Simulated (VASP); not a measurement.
Ga16AsN15 (a cell with a defect): single point with PBE

Ga16AsN15 (a cell with a defect):

```xyz
32
Lattice="6.4372 0.0000 0.0000 -3.2186 5.5748 0.0000 0.0000 0.0000 10.4871" Properties=species:S:1:pos:R:3 pbc="T T T"
Ga    1.6085    0.9072    2.6152
Ga   -0.0072    1.6805    5.3585
Ga    1.6458    0.9319    7.9023
Ga   -0.0059    1.8307   10.4197
Ga    0.0162    3.7017    2.2384
Ga   -1.7805    4.7399    5.3607
Ga    0.0104    3.7053    7.8394
Ga   -1.6422    4.6599   10.4227
Ga    4.8506    0.9117    2.6121
Ga    3.2133    1.8575    5.2281
Ga    4.8167    0.9315    7.9052
Ga    3.2115    1.8590   10.5282
Ga    3.2303    3.7219    2.6139
Ga    1.7600    4.7379    5.3625
Ga    3.2316    3.6775    7.9027
Ga    1.6235    4.6588   10.4178
N     1.6018    0.9315    4.6003
N     0.0102    1.7942    1.8745
N     1.6303    0.9434    9.8404
N     0.0091    1.8112    7.3061
N    -1.6411    4.6597    1.8819
N    -0.0068    3.7159    9.8288
N    -1.6291    4.6545    7.3030
N     4.8270    0.9277    4.5981
N     3.2272    1.8511    2.0100
N     4.8002    0.9423    9.8421
N     3.2290    1.8486    7.2089
N     3.2102    3.7175    4.6002
N     1.6670    4.6657    1.8741
N     3.2129    3.6870    9.8408
N     1.6506    4.6543    7.3079
As   -0.0096    3.7231    4.5003
```

* Program: VASP 6.6.1
* Task: single point
* Functional: PBE
* Potentials or basis: VASP PAW PBE potentials, release 64 (Ga_d, N, As)
* Cutoff: 520 eV
* k mesh: 1 × 1 × 1, shifted
* Occupations: gaussian, width 0.01 eV
* Spin: no spin polarisation
* Dipole correction: no
* Further INCAR settings: LREAL = Auto; ALGO = Normal; EDIFF = 1e-06; NBANDS = 166

The pressure is 7.8 GPa, the largest force is 0.087 eV/Å and the band gap on the k mesh is 3.54 eV.

Forces on the atoms (eV/Å):
```
Ga  -0.053  0.058 -0.019
Ga   0.047  0.004  0.020
Ga  -0.043  0.033  0.010
Ga   0.048 -0.023 -0.022
Ga  -0.008  0.041 -0.002
Ga   0.064 -0.016 -0.003
Ga  -0.030  0.022 -0.011
Ga   0.063 -0.021  0.016
Ga  -0.015  0.029 -0.003
Ga   0.044 -0.015 -0.010
Ga  -0.067  0.042 -0.005
Ga   0.060 -0.031  0.024
Ga  -0.044  0.044 -0.002
Ga   0.019 -0.033 -0.004
Ga  -0.041  0.031  0.013
Ga   0.073 -0.017  0.000
N   -0.014 -0.032  0.008
N    0.011 -0.017  0.044
N   -0.015 -0.034  0.001
N    0.016  0.018 -0.024
N   -0.035  0.013 -0.078
N   -0.002 -0.010  0.014
N   -0.037 -0.003  0.025
N   -0.005 -0.008  0.013
N   -0.012 -0.025 -0.019
N   -0.024  0.001 -0.009
N    0.005 -0.004  0.015
N    0.008  0.008  0.005
N   -0.024 -0.040  0.023
N    0.008  0.013 -0.005
N    0.000 -0.014 -0.017
As   0.004 -0.016  0.003
```

Stress tensor (GPa, compression positive):
```
 6.68  0.03  0.00
 0.03  6.70  0.05
 0.00  0.05 10.13
```

Levels at points of the mesh, in eV from the valence-band top:
| k point | band 141 | band 142 | band 143 | band 144 | band 145 | band 146 | band 147 | band 148 |
| --- | --- | --- | --- | --- | --- | --- | --- | --- |
| (0.25, 0.25, 0.25) | -1.11 | -0.80 | -0.20 | 0.00 | 3.55 | 4.18 | 4.56 | 4.63 |

Wall time 25 min on 1 thread of Intel Xeon 8259CL, with other jobs on the host, peak memory 0.58 GiB.

Caveat: the k points lie up to 0.56 Å⁻¹ apart.
